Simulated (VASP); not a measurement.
# Cu64O (a cell with a defect) in VASP: a series of runs

Cu64O (a cell with a defect) is run at these levels: PBE; tasks: single point.

Everything below comes from runs of VASP 6.6.1. Logs are shortened: lines on timing, memory, paths and dates and some standing lists are left out, and cuts for length are marked.

**1. The cell of the first run**

The cell holds a defect, 65 atoms: a = 10.268 Å, b = 10.268 Å, c = 10.268 Å, α = 60.00°, β = 60.00°, γ = 60.00°.

**2. Single point, PBE**

Contents of INCAR:

```
PREC = Accurate ; ENCUT = 520
EDIFF = 1E-6 ; ISMEAR = 1
SIGMA = 0.1 ; LREAL = Auto
LASPH = True ; NELM = 60
ALGO = Normal ; ISIF = 2
LWAVE = False ; LCHARG = False
GGA = PE ; NBANDS = 393
LUSENCCL = False
```

Contents of KPOINTS:

```
regular mesh
0
Gamma
  2 2 2
```

Contents of POSCAR:

```
Cu64O
1.0
    0.0000000000      7.2607001300      7.2607001300
    7.2607001300      0.0000000000      7.2607001300
    7.2607001300      7.2607001300      0.0000000000
Cu O
64 1
Direct
    0.0037574889     -0.0006558596     -0.0009990772
   -0.0021603977      0.0001683033      0.2512633723
   -0.0016351729      0.0007789194      0.5010907261
   -0.0022926164      0.0003264148      0.7519102707
   -0.0024213230      0.2477655691      0.0053697990
   -0.0016901263      0.2502030751      0.2518250950
   -0.0015714738      0.2502696665      0.5010530575
   -0.0023035657      0.2478199716      0.7505089595
   -0.0019447849      0.4997470540      0.0048588290
   -0.0019580068      0.5012401607      0.2510596041
   -0.0015594226      0.4997732223      0.4985441397
    0.0059399919      0.4976556579      0.7489706781
    0.0036081231      0.7484671454     -0.0009425400
    0.0035314088      0.7485734712      0.2498334138
   -0.0017772391      0.7538941014      0.4986453008
   -0.0020241161      0.7540772105      0.7504340356
    0.2523008067     -0.0093228613      0.0089571940
    0.2498203985      0.0003894941      0.2515561815
    0.2498963554      0.0005730164      0.4994530052
    0.2523589967     -0.0090469237      0.7492804967
    0.2488994130      0.2477580630      0.0059598936
    0.2498215003      0.2488133331      0.2515159650
    0.2492687300      0.2478136361      0.4989193101
    0.2489929301      0.2069621349      0.7730939027
    0.2522877226      0.4984732099      0.0082375665
    0.2523383375      0.4986090784      0.2427159872
    0.2505341038      0.5207426188      0.4599107442
    0.2498417463      0.5208683642      0.7711903673
    0.2532612513      0.7485874506     -0.0003211811
    0.2523103099      0.7568550417      0.2425799811
    0.2494008109      0.7545666949      0.4987700132
    0.2523325529      0.7571386921      0.7493193360
    0.5002263466     -0.0006555153      0.0010620877
    0.5015910911     -0.0005055298      0.2499205955
    0.5003633858     -0.0008422741      0.5003806017
    0.5071944763     -0.0063942869      0.7500687127
    0.5002365385      0.2496881110      0.0010932141
    0.5002629822      0.2496467927      0.2499400151
    0.5015994924      0.2470105455      0.4977654269
    0.5009795798      0.2473657454      0.7547020813
    0.5058584481      0.4980771049     -0.0013747297
    0.5072866850      0.4993126606      0.2445741414
    0.5020302360      0.5043059119      0.4974337096
    0.5072701577      0.4994853713      0.7499384911
    0.5059627769      0.7476949747     -0.0014451774
    0.5003270256      0.7506776760      0.2497411362
    0.5004465045      0.7506616308      0.5003069862
    0.5060395601      0.7476413297      0.7489934032
    0.7508947350     -0.0006808572      0.0009196771
    0.7508923248     -0.0006667401      0.2498958733
    0.7493723611      0.0002028730      0.5006627371
    0.7490292124      0.0005763218      0.7508108588
    0.7514890992      0.2471732709      0.0011113253
    0.7492361484      0.2499264489      0.2511143509
    0.7454520092      0.2514809133      0.5021404871
    0.7490270088      0.2499707284      0.7507739477
    0.7562130238      0.4983765939     -0.0025622873
    0.7495358440      0.5002510688      0.2508314580
    0.7496717813      0.5002498292      0.5005179852
    0.7563283708      0.4983427817      0.7490954595
    0.7516231771      0.7506085367      0.0009951520
    0.7509002441      0.7504081428      0.2498531089
    0.7518224692      0.7504206760      0.4978370454
    0.7563578445      0.7465684304      0.7491174959
    0.2607709954      0.4110739938      0.6651434316
```

Potentials or basis: VASP PAW PBE potentials, release 64 (Cu, O).

Launch:

```console
cat potpaw_PBE.64/Cu/POTCAR potpaw_PBE.64/O/POTCAR > POTCAR
mpirun -np 1 vasp_std > vasp.out
```

OUTCAR:

```text
PREC = Accurate
   ENCUT = 520
   EDIFF = 1E-6
   ISMEAR = 1
   LREAL = Auto
   LASPH = True
   NELM = 60
   ISIF = 2
   GGA = PE

 ion  position               nearest neighbor table
   1  0.004  0.999  0.999-   8 2.55   5 2.55  20 2.56  17 2.56   4 2.56   2 2.56  53 2.57  29 2.57
                            14 2.58  13 2.58  50 2.59  49 2.59
   2  0.998  0.000  0.251-   5 2.53  15 2.53  50 2.55  17 2.55  51 2.56  30 2.56  54 2.56  14 2.56
                             1 2.56   3 2.57   6 2.57  18 2.59
   3  0.998  0.001  0.501-  16 2.55  15 2.55  31 2.55   6 2.56  51 2.56   7 2.56  52 2.56   4 2.57
                             2 2.57  18 2.57  19 2.57  55 2.59
   4  0.998  0.000  0.752-   8 2.53  16 2.53  49 2.55  20 2.55  32 2.56  52 2.56  56 2.56  13 2.56
                             1 2.56   3 2.57   7 2.57  19 2.59
   5  0.998  0.248  0.005-  24 2.51  57 2.53   2 2.53  54 2.54   6 2.55  53 2.55   1 2.55  21 2.58
                             9 2.59  12 2.60   8 2.62  17 2.63
   6  0.998  0.250  0.252-   5 2.55  21 2.55   9 2.55   7 2.56   3 2.56  58 2.56  54 2.56  10 2.57
                             2 2.57  18 2.57  22 2.57  55 2.58
   7  0.998  0.250  0.501-   8 2.55  11 2.55  23 2.55   6 2.56  59 2.56   3 2.56  56 2.56   4 2.57
                            22 2.57  10 2.57  19 2.57  55 2.59
   8  0.998  0.248  0.751-  24 2.51  60 2.53   4 2.53  56 2.54   7 2.55  53 2.55   1 2.55  23 2.58
                            11 2.59  12 2.60   5 2.62  20 2.63
   9  0.998  0.500  0.005-  28 2.52  57 2.53  10 2.54  58 2.54   6 2.55  13 2.55  61 2.55  21 2.58
                             5 2.59  12 2.60  16 2.61  25 2.62
  10  0.998  0.501  0.251-   9 2.54  11 2.54  62 2.55  25 2.55  59 2.56  26 2.56  58 2.56  14 2.56
                            13 2.56   7 2.57   6 2.57  22 2.59
  11  0.998  0.500  0.499-  27 2.52  60 2.53  10 2.54  59 2.54   7 2.55  63 2.55  14 2.55  23 2.58
                             8 2.59  12 2.60  15 2.61  26 2.62
  12  0.006  0.498  0.749-  65 2.14  57 2.56  60 2.56  64 2.56   9 2.60  11 2.60   5 2.60  16 2.60
                             8 2.60  15 2.60  28 2.76  27 2.76  24 2.76
  13  0.004  0.748  0.999-   9 2.55  16 2.55  32 2.56  25 2.56   4 2.56  10 2.56  61 2.57  29 2.57
                            14 2.58   1 2.58  62 2.59  49 2.59
  14  0.004  0.749  0.250-  11 2.55  15 2.56  30 2.56  26 2.56  10 2.56   2 2.56  63 2.57  29 2.57
                            13 2.58   1 2.58  50 2.58  62 2.58
  15  0.998  0.754  0.499-  27 2.51  64 2.53   2 2.53  51 2.54   3 2.55  63 2.55  14 2.56  31 2.58
                            16 2.59  12 2.60  11 2.61  30 2.62
  16  0.998  0.754  0.750-  28 2.51  64 2.53   4 2.53  52 2.54   3 2.55  61 2.55  13 2.55  31 2.58
                            15 2.59  12 2.60   9 2.61  32 2.62
  17  0.252  0.991  0.009-  24 2.33  30 2.40  18 2.53  29 2.53  33 2.55  45 2.55   2 2.55   1 2.56
                            21 2.61   5 2.63  36 2.64  20 2.66
  18  0.250  0.000  0.252-  17 2.53  21 2.53  31 2.53  30 2.54  19 2.55  22 2.55  46 2.57  33 2.57
                             3 2.57  34 2.57   6 2.57   2 2.59
  19  0.250  0.001  0.499-  20 2.53  31 2.53  23 2.53  32 2.53  18 2.55  22 2.55  35 2.57  47 2.57
                             7 2.57   3 2.57  34 2.57   4 2.59
  20  0.252  0.991  0.749-  24 2.33  32 2.40  19 2.53  29 2.53  35 2.55  48 2.55   4 2.55   1 2.56
                            23 2.60   8 2.63  36 2.63  17 2.66
  21  0.249  0.248  0.006-  18 2.53  22 2.53   6 2.55  37 2.57  33 2.57   9 2.58   5 2.58  40 2.58
[... 72 lines left out ...]
                            58 2.58  54 2.58  61 2.59  53 2.59
  58  0.750  0.500  0.251-  42 2.53  43 2.54   9 2.54  10 2.56   6 2.56  59 2.56  46 2.57  55 2.57
                            61 2.57  54 2.57  62 2.57  57 2.58
  59  0.750  0.500  0.501-  44 2.53  43 2.54  11 2.54  10 2.56   7 2.56  58 2.56  47 2.57  63 2.57
                            55 2.57  56 2.57  62 2.57  60 2.58
  60  0.756  0.498  0.749-   8 2.53  11 2.53  44 2.55  64 2.55  57 2.55  12 2.56  48 2.56  41 2.57
[... 37 lines left out ...]
   PSTRESS=    0.0 pullay stress
   NELECT =     710.0000    total number of electrons
   NUPDOWN=      -1.0000    fix difference up-down
   EMIN   =  10.00;   EMAX   =-10.00  energy-range for DOS
   EFERMI =   0.00;   METHOD = LEGACY
   ISMEAR =     1;   SIGMA  =   0.10  broadening in eV -4-tet -1-fermi 0-gaus
   EFERMI_NEDOS =   21; number of points for ismear=-14 and -15
   IALGO  =     38    algorithm
   IMIX   =      4    mixing-type and parameters
     AMIX     =   0.40;   BMIX     =  1.00
     AMIX_MAG =   1.60;   BMIX_MAG =  1.00
  volume/ion in A,a.u.               =      11.78        79.48
  Fermi-wavevector in a.u.,A,eV,Ry     =   1.596513  3.016972 34.679259  2.548854
  Thomas-Fermi vector in A             =   2.694264
   LORBIT       =      0    0 simple, 1 ext, 2 COOP (PROOUT), +10 PAW based schemes
   GGA     = PE    functional components
   LHFCALC =     F    Hartree Fock is set to
   AEXX    =    0.0000 exact exchange contribution
   IVDW    =     0    specifies the selected vdW correction
   LEPSILON=     F    determine dielectric tensor
   LRPA    =     F    only Hartree local field effects (RPA)
 non-spin polarized calculation
 Methfessel and Paxton  Order N= 1 SIGMA  =   0.10
  energy-cutoff  :      520.00
  volume of cell :      765.54
 maximum number of plane-waves:     20678
 NGX is ok and might be reduce to    80

 number of electron     710.0000007 magnetization

 Free energy of the ion-electron system (eV)
  ---------------------------------------------------
  ext. energy  EPLUGINS =         0.00000000
  ---------------------------------------------------
  free energy    TOTEN  =      -241.06249534 eV

  energy without entropy =     -241.08390701  energy(sigma->0) =     -241.06963256

 E-fermi :   7.4626     XC(G=0): -12.6945

 val. band max:        7.4589924669   @ k =   0.5000   0.5000   0.0000
 cond. band min:       7.4788664115   @ k =   0.5000   0.5000   0.5000
 fundamental gap:      0.0198739446
 Fermi energy:         7.4625925490

 k-point     1 :       0.0000    0.0000    0.0000
  band No.  band energies     occupation
      1     -12.1928      2.00000
      2      -1.7027      2.00000
      3      -0.0820      2.00000
      4      -0.0709      2.00000
      5       0.0999      2.00000
      6       0.2853      2.00000
[... 2949 lines left out ...]
    366       9.5417      0.00000
    367       9.5514      0.00000
 [bands above 367 left out]

------------------------ aborting loop because EDIFF is reached ----------------------------------------

  FORCE on cell =-STRESS in cart. coord.  units (eV):
  Direction    XX          YY          ZZ          XY          YZ          ZX
  --------------------------------------------------------------------------------------
  -------------------------------------------------------------------------------------
  Total       17.5196641     17.4818359     17.6666000      2.5110864     -2.6709532      2.6225799
  in kB       36.6666184     36.5874484     36.9741383      5.2554117     -5.5899943      5.4887545
  external PRESSURE =      36.7427351 kB  Pullay stress =       0.0000000 kB

 VOLUME and BASIS-vectors are now :
 -----------------------------------------------------------------------------
  energy-cutoff  :      520.00
  volume of cell :      765.54
      direct lattice vectors                 reciprocal lattice vectors
     0.000000000  7.260700130  7.260700130    -0.068863882  0.068863882  0.068863882
     7.260700130  0.000000000  7.260700130     0.068863882 -0.068863882  0.068863882
     7.260700130  7.260700130  0.000000000     0.068863882  0.068863882 -0.068863882

 POSITION                                       TOTAL-FORCE (eV/Angst)
 -----------------------------------------------------------------------------------
     14.50938      7.28073      7.28322        -0.000773      0.001687     -0.002449
      1.82557      9.06936      7.24624        -0.001184      0.003058      0.002852
      3.64393     10.88710      7.25448        -0.002742      0.002099     -0.001735
      5.46177     12.70345      7.24642        -0.005290      0.006257      0.004502
      1.83794      7.28211      9.04207        -0.003006      0.001301      0.006418
      3.64508      9.07686      9.06508        -0.003118     -0.002030      0.003125
[... 57 lines left out ...]
     10.85973     10.93080     10.91230         0.001661     -0.002707      0.001822
      7.81409      6.72279      4.87807        -0.026908      0.015341      0.066972
 -----------------------------------------------------------------------------------
    total drift:                               -0.000408     -0.001715      0.003125

  FREE ENERGIE OF THE ION-ELECTRON SYSTEM (eV)
  ---------------------------------------------------
  free  energy   TOTEN  =      -241.0624953391 eV

  energy  without entropy=     -241.0839070108  energy(sigma->0) =     -241.06963256
```

Wall time 19 min (1 × NVIDIA H100 80GB with 1 thread of AMD EPYC 7R13 (Zen 3), shared host); peak memory 2.8 GiB.

What came out:

| Quantity | Value |
| --- | --- |
| Free energy | -241.0625 eV |
| Pressure | 3.7 GPa |
| Largest force | 0.074 eV/Å |
| Band gap on the k mesh | zero (bands 355 and 356 overlap by 0.17 eV) |

Forces on the atoms (eV/Å):
```
Cu  -0.001  0.002 -0.002
Cu  -0.001  0.003  0.003
Cu  -0.003  0.002 -0.002
Cu  -0.005  0.006  0.005
Cu  -0.003  0.001  0.006
Cu  -0.003 -0.002  0.003
Cu   0.002  0.002  0.002
Cu  -0.001  0.005  0.009
Cu  -0.005  0.002  0.002
Cu  -0.003  0.002  0.001
Cu   0.001  0.008  0.002
Cu   0.016 -0.022 -0.019
Cu   0.000  0.002  0.001
Cu   0.000  0.004  0.000
Cu  -0.001  0.007  0.000
Cu  -0.006  0.003  0.001
Cu   0.002  0.006 -0.007
Cu  -0.001 -0.003  0.001
Cu   0.003  0.003 -0.004
Cu  -0.007 -0.001 -0.008
Cu  -0.006 -0.008  0.007
Cu  -0.001 -0.003  0.001
Cu   0.008  0.001  0.002
Cu  -0.014 -0.009 -0.003
Cu   0.004  0.004  0.000
Cu  -0.005 -0.001 -0.004
Cu  -0.016 -0.024 -0.013
Cu   0.013  0.009  0.002
Cu   0.000 -0.002 -0.001
Cu   0.006 -0.001  0.006
Cu  -0.001 -0.001 -0.005
Cu   0.007 -0.001  0.008
Cu   0.004  0.001 -0.005
Cu  -0.001  0.004  0.000
Cu   0.001 -0.001  0.000
Cu  -0.002  0.005 -0.004
Cu   0.005  0.000 -0.003
Cu   0.003  0.002 -0.001
Cu   0.030 -0.005 -0.010
Cu   0.004 -0.019 -0.005
Cu   0.000  0.000  0.000
Cu  -0.007 -0.003  0.007
Cu   0.008 -0.005 -0.031
Cu   0.003  0.004  0.001
Cu   0.000  0.000  0.000
Cu   0.001  0.003 -0.003
Cu  -0.001 -0.001 -0.002
Cu  -0.001 -0.005  0.001
Cu   0.001  0.003 -0.002
Cu  -0.002  0.000 -0.002
Cu   0.002 -0.002 -0.001
Cu  -0.004  0.004 -0.004
Cu   0.002  0.004  0.001
Cu   0.001  0.000 -0.002
Cu  -0.006  0.002  0.006
Cu   0.004  0.003  0.004
Cu   0.003  0.001 -0.002
Cu   0.003  0.000 -0.001
Cu   0.001 -0.003 -0.003
Cu  -0.002 -0.002 -0.001
Cu  -0.001  0.004 -0.001
Cu   0.001  0.000  0.002
Cu   0.000  0.001  0.000
Cu   0.002 -0.003  0.002
O   -0.027  0.015  0.067
```

Levels at points of the mesh, in eV from the Fermi level:
| k point | band 352 | band 353 | band 354 | band 355 | band 356 | band 357 | band 358 | band 359 |
| --- | --- | --- | --- | --- | --- | --- | --- | --- |
| (0.00, 0.00, 0.00) | -0.01 | 0.02 | 0.02 | 0.17 | 0.88 | 0.88 | 0.89 | 0.90 |
| (0.50, 0.00, 0.00) | -0.09 | -0.08 | -0.08 | -0.04 | 0.03 | 0.09 | 0.10 | 0.19 |
| (0.00, 0.50, 0.00) | -0.10 | -0.10 | -0.10 | -0.03 | 0.02 | 0.08 | 0.09 | 0.16 |
| (0.00, 0.00, 0.50) | -0.10 | -0.10 | -0.10 | -0.03 | 0.02 | 0.08 | 0.09 | 0.16 |
| (0.50, 0.50, 0.50) | -0.10 | -0.10 | -0.10 | -0.03 | 0.02 | 0.08 | 0.09 | 0.16 |
| (0.50, 0.50, 0.00) | -0.36 | -0.29 | -0.15 | -0.12 | 0.00 | 0.23 | 0.23 | 0.25 |
| (0.00, 0.50, 0.50) | -0.36 | -0.29 | -0.15 | -0.12 | 0.00 | 0.23 | 0.23 | 0.25 |
| (0.50, 0.00, 0.50) | -0.36 | -0.29 | -0.15 | -0.12 | 0.00 | 0.23 | 0.23 | 0.25 |

Caveat: the k points lie up to 0.37 Å⁻¹ apart.

(Part 1 of 2 ends here.)

The gap in the log of VASP goes by the Fermi energy; the results here count the filled bands.